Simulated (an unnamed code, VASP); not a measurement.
## Two plane-wave programs on CaO

File INCAR:

```
SYSTEM = CaO
  PREC = Accurate
  ENCUT = 600
  EDIFF = 1E-6
  ISMEAR = 0
  SIGMA = 0.1
  LREAL = .False.
  LASPH = .True.
  NELM = 80
  ALGO = Normal
  ISIF = 3
  LWAVE = .False.
  LCHARG = .False.
  GGA = PE
  IBRION = 2
  NSW = 90
  EDIFFG = -0.04
```

KPOINTS

```
Automatic mesh
0
Gamma
  6 6 4
  0 0 0
```

POSCAR

```
CaO
1.0
    3.9155843200      0.0000000000      0.0000000000
   -1.9577921600      3.3909954900      0.0000000000
    0.0000000000      0.0000000000      6.4006251800
Ca O
3 3
Direct
    0.1620798500      0.8379201500      0.6666666700
    0.1620798500      0.3241597000      0.3333333300
    0.6758403000      0.8379201500      0.0000000000
    0.8379201500      0.1620798500      0.6666666700
    0.8379201500      0.6758403000      0.3333333300
    0.3241597000      0.1620798500      0.0000000000
```

Input for the unnamed code:

```yaml
crystal:
  lattice:
    - [3.91558432, 0.0, 0.0]
    - [-1.95779216, 3.39099549, 0.0]
    - [0.0, 0.0, 6.40062518]
  atoms:
    - { symbol: Ca, position: [0.16207985, 0.83792015, 0.66666667] }
    - { symbol: Ca, position: [0.16207985, 0.3241597, 0.33333333] }
    - { symbol: Ca, position: [0.6758403, 0.83792015, 0.0] }
    - { symbol: O, position: [0.83792015, 0.16207985, 0.66666667] }
    - { symbol: O, position: [0.83792015, 0.6758403, 0.33333333] }
    - { symbol: O, position: [0.3241597, 0.16207985, 0.0] }
basis:
  ecutwfc: 420
kpoints:
  mp_grid: { grid: [6, 6, 4] }
hamiltonian:
  xc: pbe
scf:
  occupations: { method: gaussian, width: 0.1 }
  lower_state_search: "off"
output:
  forces: true
  stress: true
  eigenvalues: true
relax:
  adjacent_minimum: "off"
  f_tol: 0.04
  max_steps: 70
  cell: { stress_tol: 0.4 }
```

Alike in both runs: task relaxation of cell and atoms; functional PBE; k mesh 6 × 6 × 4; occupations gaussian, width 0.1 eV; no spin polarisation.

```csv
,VASP,unnamed code
version,VASP 6.6.1,unnamed code
potentials or method,"VASP PAW PBE potentials, release 64 (Ca_sv, O), cutoff 600 eV","scalar-relativistic, plane waves, PAW"
valence electrons in the cell,48,48
```

VASP gave:

| Property | Result |
| --- | --- |
| gap on the k mesh at the Fermi level, each at its own relaxed structure (eV) | 2.21 |
| relaxed volume (Å³/atom) | 16.94 |
| relaxed cell length with the largest relative difference (Å) | 7.892 |

Task: Estimate the unnamed code's values.

Result: gap on the k mesh at the Fermi level, each at its own relaxed structure (eV): 2.19; relaxed volume (Å³/atom): 17.21; relaxed cell length with the largest relative difference (Å): 8.105.

Noted on VASP's run: the volume moved by over 15 %.

How long it took:

|  | unnamed code | VASP |
| --- | --- | --- |
| wall time | 91 s | not given |
| run on | 1 thread | 1 core |
| processor | Arm Neoverse V1 | Intel Xeon 6975P-C (Granite Rapids) |
| launch command | `dft run input.yaml --threads 1 --pin off --max-ram 2560MiB --backend cpu --events-out ev --progress --plain --runs-dir out` | `mpirun -np 1 vasp_std > vasp.out` |

Each time is that of a single run on a host shared with other jobs, which can slow it. The unnamed code's time covers its whole relaxation, of 12 steps. The unnamed code was a development build. These times show the scale of the cost.
